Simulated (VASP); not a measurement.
**Re: single point with PBEsol**

The system is Re.

```
Re
1.0
    -1.37382    1.37382    1.37382
     1.37382   -1.37382    1.37382
     1.37382    1.37382   -1.37382
Re
1
Direct
  0.00000 0.00000 0.00000
```

This isn't the form of Re at room conditions, which is hcp.

| Item | Value |
| --- | --- |
| Program | VASP 6.6.1 |
| Task | single point |
| Functional | PBEsol |
| Potentials or basis | VASP PAW PBE potentials, release 64 (Re) |
| Cutoff | 600 eV |
| k mesh | 20 × 20 × 20 |
| Occupations | fermi-dirac, width 0.1 eV |
| Spin | no spin polarisation |
| Dipole correction | no |
| Further INCAR settings | ALGO = Normal; EDIFF = 1e-06; NBANDS = 10 |

The pressure is 290.3 GPa and the band gap on the k mesh is zero (an odd number of electrons rules out a gap without spin polarisation).

Levels at points of the mesh, in eV from the Fermi level:
| k point | band 1 | band 2 | band 3 | band 4 | band 5 | band 6 | band 7 |
| --- | --- | --- | --- | --- | --- | --- | --- |
| (0.00, 0.00, 0.00) | -13.41 | -4.26 | -4.26 | -4.26 | 0.99 | 0.99 | 16.08 |
| (0.50, 0.00, 0.00) | -11.15 | -7.96 | 1.26 | 1.48 | 2.69 | 7.91 | 12.56 |
| (0.50, 0.50, 0.50) | -11.55 | -11.55 | 6.12 | 6.12 | 6.12 | 11.24 | 11.24 |

It took 25 s on 1 thread of Intel Xeon 8481C (shared host), peak memory 0.15 GiB.

Caveat: the cell stands under pressure; the PAW data sets were made with another functional, which shifts forces and pressure a little; spin-orbit coupling is left out, which moves the levels of the heavy elements.
